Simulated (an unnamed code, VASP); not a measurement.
Al9H: VASP beside the unnamed code

```
Al H
1.0
     2.85432    0.00000    0.00000
    -1.42716    9.70333    0.00000
     0.00000    0.00000   21.79027
Al H
9 1
Direct
  0.53245 0.06490 0.18357
  0.67097 0.34194 0.22928
  0.29867 0.59735 0.23842
  0.92638 0.85275 0.24756
  0.06397 0.12774 0.29371
  0.19959 0.40427 0.34526
  0.82885 0.65971 0.35245
  0.45264 0.91113 0.36076
  0.59252 0.18146 0.40340
  0.96752 0.55646 0.43507
```

Alike in both runs: task single point; functional PBE; k mesh 9 × 3 × 1; occupations gaussian, width 0.1 eV; no spin polarisation.

|  | VASP | unnamed code |
| --- | --- | --- |
| version | VASP 6.6.1 | unnamed code |
| potentials or method | VASP PAW PBE potentials, release 64 (Al, H) | scalar-relativistic, plane waves, PAW |
| plane-wave cutoff (eV) | 520 | 420 |
| valence electrons in the cell | 28 | 28 |

|  | VASP | unnamed code | unnamed code less VASP |
| --- | --- | --- | --- |
| gap on the k mesh at the Fermi level (eV) | none | none | - |
| rms of the force components (eV/Å) | 0.418 | 0.418 | 0.0000 |

Atom by atom the forces differ by 0.001 eV/Å (rms over components). A gap of «none» marks a metal or a gap that the smearing closes.

Run times:

- unnamed code: 9.3 s of wall time on 1 thread of an Intel Xeon 6975P-C (Granite Rapids), started by `dft run input.yaml --threads 1 --pin off --max-ram 3072MiB --backend cpu --events-out ev --progress --plain --runs-dir out`.

Each time is that of a single run on a shared host, so it is rough. A run may also have computed things that aren't shown. The unnamed code was a development build.
